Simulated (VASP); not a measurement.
Write the native input for VASP 6.6.1 that does the following.

```
Task                   : single point
Functional             : PBE
Potentials or basis    : VASP PAW PBE potentials, release 64 (Mn_pv, Sb)
Cutoff                 : 520 eV
k mesh                 : 12 × 12 × 12
Occupations            : gaussian, width 0.1 eV
Spin                   : no spin polarisation
Dipole correction      : no
Further INCAR settings : ALGO = Normal; EDIFF = 1e-06; NBANDS = 16
```

The structure of MnSb lies in POSCAR:

```
MnSb
1.0
    3.3636440039      0.0000000000      0.0000000000
    0.0000000000      3.3636440039      0.0000000000
    0.0000000000      0.0000000000      3.3636440039
Mn Sb
1 1
Direct
    0.0000000000      0.0000000000      0.0000000000
    0.5000000000      0.5000000000      0.5000000000
```

The input as run:

INCAR

```
SYSTEM = MnSb
PREC = Accurate
ENCUT = 520
EDIFF = 1E-6
ISMEAR = 0
SIGMA = 0.1
LREAL = .FALSE.
LASPH = .TRUE.
NELM = 80
ALGO = Normal
ISIF = 2
LWAVE = .FALSE.
LCHARG = .FALSE.
GGA = PE
NBANDS = 16
```

KPOINTS

```
Automatic mesh
0
G
  12 12 12
  0 0 0
```

Potentials or basis: VASP PAW PBE potentials, release 64 (Mn_pv, Sb).

Command:

```sh
$ cat potpaw_PBE.64/Mn_pv/POTCAR potpaw_PBE.64/Sb/POTCAR > POTCAR
$ mpirun -np 1 vasp_std > vasp.out
```

It gave:

* Pressure: -16.8 GPa
* Band gap on the k mesh: zero (bands 9 and 10 overlap by 0.69 eV)

Caveat: the cell stands under tension; spin-orbit coupling is left out, which moves the levels of the heavy elements; the run has no spin polarisation.

Run time: 47 s on 1 thread of Intel(R) Xeon(R) Platinum 8259CL CPU @ 2.50GHz (Skylake/Cascade Lake), on a shared host, peak memory 0.2 GiB.
